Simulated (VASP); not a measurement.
# Zn27Se26O (a cell with a defect) in VASP: single point with PBE

Aim: the single point of Zn27Se26O (a cell with a defect) with PBE.

All numbers are computed with VASP 6.6.1; they aren't measurements. Logs are shortened: lines on timing, memory, paths and dates and some standing lists are left out, and cuts for length are marked.

## 1. The cell of the first run

The cell holds a defect, 54 atoms: a = 12.023 Å, b = 12.023 Å, c = 12.023 Å, α = 60.00°, β = 60.00°, γ = 60.00°.

## 2. Single point, PBE

File INCAR:

```
ALGO     = Normal         # electronic algorithm
EDIFF    = 1E-7           # SCF threshold, eV
ENCUT    = 520            # plane-wave cutoff, eV
GGA      = PE             # functional
ISIF     = 2              # what is computed and relaxed
ISMEAR   = -1             # smearing method
LASPH    = True           # aspherical terms in the spheres
LCHARG   = False          # write CHGCAR
LREAL    = Auto         
LUSENCCL = False        
LWAVE    = False          # write WAVECAR
NBANDS   = 276            # bands
NELM     = 100            # most SCF steps
PREC     = Accurate       # precision mode
SIGMA    = 0.01           # smearing width, eV
```

File KPOINTS:

```
k-points
0
Gamma
  2 2 2
```

File POSCAR:

```
Zn27Se26O
1.0
    0.0000000000      8.5014000000      8.5014000000
    8.5014000000      0.0000000000      8.5014000000
    8.5014000000      8.5014000000      0.0000000000
Zn O Se
27 1 26
Direct
    0.0120024997      0.0120024997      0.0120024997
    0.0120024997      0.0120024997      0.2973258343
    0.0004747893      0.0004747893      0.6661918774
    0.0120024997      0.2973258343      0.0120024997
    0.0012650850      0.3324904722      0.3324904722
    0.0012650850      0.3324904722      0.6670873040
    0.0004747893      0.6661918774      0.0004747893
    0.0012650850      0.6670873040      0.3324904722
    0.0004747893      0.6661918774      0.6661918774
    0.2973258343      0.0120024997      0.0120024997
    0.3324904722      0.0012650850      0.3324904722
    0.3324904722      0.0012650850      0.6670873040
    0.3324904722      0.3324904722      0.0012650850
    0.3333333333      0.3333333333      0.3333333333
    0.3324904722      0.3324904722      0.6670873040
    0.3324904722      0.6670873040      0.0012650850
    0.3324904722      0.6670873040      0.3324904722
    0.3343552679      0.6663260218      0.6663260218
    0.6661918774      0.0004747893      0.0004747893
    0.6670873040      0.0012650850      0.3324904722
    0.6661918774      0.0004747893      0.6661918774
    0.6670873040      0.3324904722      0.0012650850
    0.6670873040      0.3324904722      0.3324904722
    0.6663260218      0.3343552679      0.6663260218
    0.6661918774      0.6661918774      0.0004747893
    0.6663260218      0.6663260218      0.3343552679
    0.6663260218      0.6663260218      0.6663260218
    0.0833333333      0.0833333333      0.0833333333
    0.0823790341      0.0823790341      0.4109576984
    0.0823790341      0.0823790341      0.7576175667
    0.0823790341      0.4109576984      0.0823790341
    0.0831704450      0.4167209628      0.4167209628
    0.0823790341      0.4109576984      0.7576175667
    0.0823790341      0.7576175667      0.0823790341
    0.0823790341      0.7576175667      0.4109576984
    0.0839101560      0.7498077258      0.7498077258
    0.4109576984      0.0823790341      0.0823790341
    0.4167209628      0.0831704450      0.4167209628
    0.4109576984      0.0823790341      0.7576175667
    0.4167209628      0.4167209628      0.0831704450
    0.4167209628      0.4167209628      0.4167209628
    0.4162397626      0.4162397626      0.7504269041
    0.4109576984      0.7576175667      0.0823790341
    0.4162397626      0.7504269041      0.4162397626
    0.4162397626      0.7504269041      0.7504269041
    0.7576175667      0.0823790341      0.0823790341
    0.7576175667      0.0823790341      0.4109576984
    0.7498077258      0.0839101560      0.7498077258
    0.7576175667      0.4109576984      0.0823790341
    0.7504269041      0.4162397626      0.4162397626
    0.7504269041      0.4162397626      0.7504269041
    0.7498077258      0.7498077258      0.0839101560
    0.7504269041      0.7504269041      0.4162397626
    0.7498077258      0.7498077258      0.7498077258
```

Potentials or basis: VASP PAW PBE potentials, release 64 (Zn, O, Se).

Run with:

```
$ cat potpaw_PBE.64/Zn/POTCAR potpaw_PBE.64/O/POTCAR potpaw_PBE.64/Se/POTCAR > POTCAR
$ mpirun -np 1 vasp_std > vasp.out
```

OUTCAR:

```text
EDIFF = 1E-7
   ENCUT = 520
   GGA = PE
   ISIF = 2
   ISMEAR = -1
   LASPH = True
   LREAL = Auto
   NELM = 100
   PREC = Accurate

 ion  position               nearest neighbor table
   1  0.012  0.012  0.012-  28 2.10  30 2.52  34 2.52  46 2.52
   2  0.012  0.012  0.297-  28 2.10  29 2.52  35 2.52  47 2.52
   3  0.000  0.000  0.666-  36 2.46  48 2.46  30 2.51  29 2.51
   4  0.012  0.297  0.012-  28 2.10  31 2.52  33 2.52  49 2.52
   5  0.001  0.332  0.332-  29 2.46  31 2.46  32 2.46  50 2.46
   6  0.001  0.332  0.667-  33 2.46  30 2.46  32 2.46  51 2.46
[... 46 lines left out ...]
  53  0.750  0.750  0.416-  27 2.46  26 2.46   8 2.46  20 2.46
  54  0.750  0.750  0.750-  27 2.46  21 2.46  25 2.46   9 2.46

  LATTYP: Found a face centered cubic cell.
 ALAT       =    17.0028000000

  Lattice vectors:

 A1 = (   0.0000000000,   8.5014000000,   8.5014000000)
 A2 = (   8.5014000000,   0.0000000000,   8.5014000000)
 A3 = (   8.5014000000,   8.5014000000,   0.0000000000)

Analysis of symmetry for initial positions (statically):
=====================================================================
 Subroutine PRICEL returns:
 Original cell was already a primitive cell.

 Routine SETGRP: Setting up the symmetry group for a
 face centered cubic supercell.

 Subroutine GETGRP returns: Found 24 space group operations
 (whereof  6 operations were pure point group operations)
 out of a pool of 48 trial point group operations.

The static configuration has the point symmetry C_3v.
 The point group associated with its full space group is T_d .

Analysis of symmetry for dynamics (positions and initial velocities):
=====================================================================
 Subroutine PRICEL returns:
 Original cell was already a primitive cell.

 Routine SETGRP: Setting up the symmetry group for a
 face centered cubic supercell.

 Subroutine GETGRP returns: Found 24 space group operations
 (whereof  6 operations were pure point group operations)
 out of a pool of 48 trial point group operations.

The dynamic configuration has the point symmetry C_3v.
 The point group associated with its full space group is T_d .

 Subroutine INISYM returns: Found 24 space group operations
 (whereof  6 operations are pure point group operations),
 and found     1 'primitive' translations

----------------------------------------------------------------------------------------

                                     Primitive cell

  volume of cell :    1228.8570

  direct lattice vectors                    reciprocal lattice vectors
     0.000000000  8.501400000  8.501400000    -0.058813842  0.058813842  0.058813842
     8.501400000  0.000000000  8.501400000     0.058813842 -0.058813842  0.058813842
     8.501400000  8.501400000  0.000000000     0.058813842  0.058813842 -0.058813842

  length of vectors
    12.022795179 12.022795179 12.022795179     0.101868563  0.101868563  0.101868563

  position of ions in fractional coordinates (direct lattice)
     0.012002500  0.012002500  0.012002500
     0.012002500  0.012002500  0.297325834
     0.000474789  0.000474789  0.666191877
     0.012002500  0.297325834  0.012002500
     0.001265085  0.332490472  0.332490472
     0.001265085  0.332490472  0.667087304
[... 46 lines left out ...]
     0.750426904  0.750426904  0.416239763
     0.749807726  0.749807726  0.749807726

  ion indices of the primitive-cell ions
   primitive index   ion index
                 1           1
                 2           2
                 3           3
                 4           4
                 5           5
                 6           6
[... 46 lines left out ...]
                53          53
                54          54

----------------------------------------------------------------------------------------

 KPOINTS: k-points

Automatic generation of k-mesh.
 Grid dimensions read from file:
 generate k-points for:    2    2    2

 Generating k-lattice:

  Cartesian coordinates                     Fractional coordinates (reciprocal lattice)
    -0.029406921  0.029406921  0.029406921     0.500000000  0.000000000  0.000000000
     0.029406921 -0.029406921  0.029406921     0.000000000  0.500000000  0.000000000
     0.029406921  0.029406921 -0.029406921     0.000000000  0.000000000  0.500000000

  Length of vectors
     0.050934282  0.050934282  0.050934282

  Shift w.r.t. Gamma in fractional coordinates (k-lattice)
     0.000000000  0.000000000  0.000000000

 Subroutine IBZKPT returns following result:
 ===========================================

 Found      3 irreducible k-points:

 Following reciprocal coordinates:
            Coordinates               Weight
  0.000000  0.000000  0.000000      1.000000
  0.500000  0.000000  0.000000      4.000000
  0.500000  0.500000  0.000000      3.000000
   k-points           NKPTS =      3   k-points in BZ     NKDIM =      3   number of bands    NBANDS=    276
   number of dos      NEDOS =    301   number of ions     NIONS =     54
   total plane-waves  NPLWV = 729000
   dimension x,y,z NGX =    90 NGY =   90 NGZ =   90
   dimension x,y,z NGXF=   180 NGYF=  180 NGZF=  180
   ions per type =              27   1  26
   NGX,Y,Z   is equivalent  to a cutoff of  12.44, 12.44, 12.44 a.u.
   NGXF,Y,Z  is equivalent  to a cutoff of  24.89, 24.89, 24.89 a.u.
 SYSTEM =  unknown system
   PREC   = accura    normal or accurate (medium, high low for compatibility)
   ISTART =      0    job   : 0-new  1-cont  2-samecut
   ICHARG =      2    charge: 1-file 2-atom 10-const
   ISPIN  =      1    spin polarized calculation?
   LNONCOLLINEAR =      F non collinear calculations
   LSORBIT =      F    spin-orbit coupling
   LASPH  =      T    aspherical Exc in radial PAW
   ENCUT  =  520.0 eV  38.22 Ry    6.18 a.u.  22.35 22.35 22.35*2*pi/ulx,y,z
   NELM   =    100;   NELMIN=  2; NELMDL= -5     # of ELM steps
   EDIFF  = 0.1E-06   stopping-criterion for ELM
   LREAL  =      T    real-space projection
   EDIFFG = 0.1E-05   stopping-criterion for IOM
   NSW    =      0    number of steps for IOM
   IBRION =     -1    ionic relax: 0-MD 1-quasi-New 2-CG
   NFREE  =      0    steps in history (QN), initial steepest desc. (CG)
   ISIF   =      2    stress and relaxation
   ISYM   =      2    0-nonsym 1-usesym 2-fastsym
   POTIM  = 0.5000    time-step for ionic-motion
   TEBEG  =    0.0;   TEEND  =   0.0 temperature during run
   PSTRESS=    0.0 pullay stress
   NELECT =     486.0000    total number of electrons
   NUPDOWN=      -1.0000    fix difference up-down
   EMIN   =  10.00;   EMAX   =-10.00  energy-range for DOS
   EFERMI =   0.00;   METHOD = LEGACY
   ISMEAR =    -1;   SIGMA  =   0.01  broadening in eV -4-tet -1-fermi 0-gaus
   EFERMI_NEDOS =   21; number of points for ismear=-14 and -15
   IALGO  =     38    algorithm
   IMIX   =      4    mixing-type and parameters
     AMIX     =   0.40;   BMIX     =  1.00
     AMIX_MAG =   1.60;   BMIX_MAG =  1.00
  volume/ion in A,a.u.               =      22.76       153.57
  Fermi-wavevector in a.u.,A,eV,Ry     =   1.201673  2.270834 19.647073  1.444019
  Thomas-Fermi vector in A             =   2.337476
   LORBIT       =      0    0 simple, 1 ext, 2 COOP (PROOUT), +10 PAW based schemes
   GGA     = PE    functional components
   LHFCALC =     F    Hartree Fock is set to
   AEXX    =    0.0000 exact exchange contribution
   IVDW    =     0    specifies the selected vdW correction
   LEPSILON=     F    determine dielectric tensor
   LRPA    =     F    only Hartree local field effects (RPA)
 non-spin polarized calculation
  energy-cutoff  :      520.00
  volume of cell :     1228.86
 maximum number of plane-waves:     33138
 NGX is ok and might be reduce to    90

 number of electron     486.0000172 magnetization

 Free energy of the ion-electron system (eV)
  ---------------------------------------------------
  ext. energy  EPLUGINS =         0.00000000
  ---------------------------------------------------
  free energy    TOTEN  =      -164.59295574 eV

  energy without entropy =     -164.59295574  energy(sigma->0) =     -164.59295574

 E-fermi :   1.7594     XC(G=0):  -9.2794

 val. band max:        1.4880156590   @ k =   0.0000   0.0000   0.0000
 cond. band min:       2.3249900521   @ k =   0.0000   0.0000   0.0000
 fundamental gap:      0.8369743932
 Fermi energy:         1.7594300777

 k-point     1 :       0.0000    0.0000    0.0000
  band No.  band energies     occupation
      1     -16.3654      2.00000
      2     -11.6506      2.00000
      3     -11.1510      2.00000
      4     -11.1238      2.00000
      5     -11.1238      2.00000
      6     -11.1238      2.00000
[... 247 lines left out ...]
    254       4.9081      0.00000
    255       4.9788      0.00000

 k-point     2 :       0.5000    0.0000    0.0000
  band No.  band energies     occupation
      1     -16.3654      2.00000
      2     -11.5013      2.00000
      3     -11.4649      2.00000
      4     -11.1341      2.00000
      5     -11.1219      2.00000
      6     -11.1219      2.00000
[... 247 lines left out ...]
    254       5.1055      0.00000
    255       5.1055      0.00000

 k-point     3 :       0.5000    0.5000    0.0000
  band No.  band energies     occupation
      1     -16.3653      2.00000
      2     -11.4438      2.00000
      3     -11.4140      2.00000
      4     -11.2622      2.00000
      5     -11.2503      2.00000
      6     -11.2503      2.00000
[... 247 lines left out ...]
    254       5.1856      0.00000
    255       5.1856      0.00000
 [bands above 255 left out]

------------------------ aborting loop because EDIFF is reached ----------------------------------------

  FORCE on cell =-STRESS in cart. coord.  units (eV):
  Direction    XX          YY          ZZ          XY          YZ          ZX
  --------------------------------------------------------------------------------------
  -------------------------------------------------------------------------------------
  Total        7.6844399      7.6844399      7.6844399      0.0000000     -0.0000000      0.0000000
  in kB       10.0189326     10.0189326     10.0189326      0.0000000     -0.0000000      0.0000000
  external PRESSURE =      10.0189326 kB  Pullay stress =       0.0000000 kB

 VOLUME and BASIS-vectors are now :
 -----------------------------------------------------------------------------
  energy-cutoff  :      520.00
  volume of cell :     1228.86
      direct lattice vectors                 reciprocal lattice vectors
     0.000000000  8.501400000  8.501400000    -0.058813842  0.058813842  0.058813842
     8.501400000  0.000000000  8.501400000     0.058813842 -0.058813842  0.058813842
     8.501400000  8.501400000  0.000000000     0.058813842  0.058813842 -0.058813842

 POSITION                                       TOTAL-FORCE (eV/Angst)
 -----------------------------------------------------------------------------------
      0.20408      0.20408      0.20408         0.007552      0.007552      0.007552
      2.62972      2.62972      0.20408        -0.007552     -0.007552      0.007552
      5.66760      5.66760      0.00807         0.000000     -0.000000     -0.005005
      2.62972      0.20408      2.62972        -0.007552      0.007552     -0.007552
      5.65327      2.83739      2.83739         0.001803      0.003309      0.003309
      8.49781      5.68193      2.83739        -0.003309     -0.001803      0.003309
[... 46 lines left out ...]
      9.91830      9.91830     12.75936         0.000000      0.000000      0.000724
     12.74883     12.74883     12.74883        -0.002515     -0.002515     -0.002515
 -----------------------------------------------------------------------------------
    total drift:                               -0.000028     -0.000028     -0.000029

  FREE ENERGIE OF THE ION-ELECTRON SYSTEM (eV)
  ---------------------------------------------------
  free  energy   TOTEN  =      -164.5929557372 eV

  energy  without entropy=     -164.5929557372  energy(sigma->0) =     -164.59295574
```

Run time: 3 min. Hardware: 1 × NVIDIA H100 80GB with 1 thread of Intel Xeon 8481C, shared host; peak memory 2.2 GiB.

Results:

* Free energy: -164.5930 eV
* Pressure: 1.0 GPa
* Largest force: 0.036 eV/Å
* Band gap on the k mesh: 0.84 eV

Forces on the atoms (eV/Å):
```
Zn   0.008  0.008  0.008
Zn  -0.008 -0.008  0.008
Zn   0.000  0.000 -0.005
Zn  -0.008  0.008 -0.008
Zn   0.002  0.003  0.003
Zn  -0.003 -0.002  0.003
Zn   0.000 -0.005  0.000
Zn  -0.003  0.003 -0.002
Zn   0.005  0.000  0.000
Zn   0.008 -0.008 -0.008
Zn   0.003  0.002  0.003
Zn  -0.002 -0.003  0.003
Zn   0.003  0.003  0.002
Zn   0.000  0.000  0.000
Zn  -0.003 -0.003  0.002
Zn  -0.002  0.003 -0.003
Zn  -0.003  0.002 -0.003
Zn  -0.008  0.008  0.008
Zn  -0.005  0.000  0.000
Zn   0.003 -0.003 -0.002
Zn   0.000  0.005  0.000
Zn   0.003 -0.002 -0.003
Zn   0.002 -0.003 -0.003
Zn   0.008 -0.008  0.008
Zn   0.000  0.000  0.005
Zn   0.008  0.008 -0.008
Zn  -0.008 -0.008 -0.008
O    0.000  0.000  0.000
Se   0.025  0.025 -0.004
Se  -0.025 -0.025 -0.004
Se   0.025 -0.004  0.025
Se   0.008 -0.008 -0.008
Se   0.004 -0.025  0.025
Se  -0.025 -0.004 -0.025
Se   0.004  0.025 -0.025
Se  -0.003  0.003  0.003
Se  -0.004  0.025  0.025
Se  -0.008  0.008 -0.008
Se  -0.025  0.004  0.025
Se  -0.008 -0.008  0.008
Se   0.008  0.008  0.008
Se   0.000  0.000 -0.001
Se  -0.025  0.025  0.004
Se   0.000 -0.001  0.000
Se   0.001  0.000  0.000
Se  -0.004 -0.025 -0.025
Se   0.025  0.004 -0.025
Se   0.003 -0.003  0.003
Se   0.025 -0.025  0.004
Se  -0.001  0.000  0.000
Se   0.000  0.001  0.000
Se   0.003  0.003 -0.003
Se   0.000  0.000  0.001
Se  -0.003 -0.003 -0.003
```
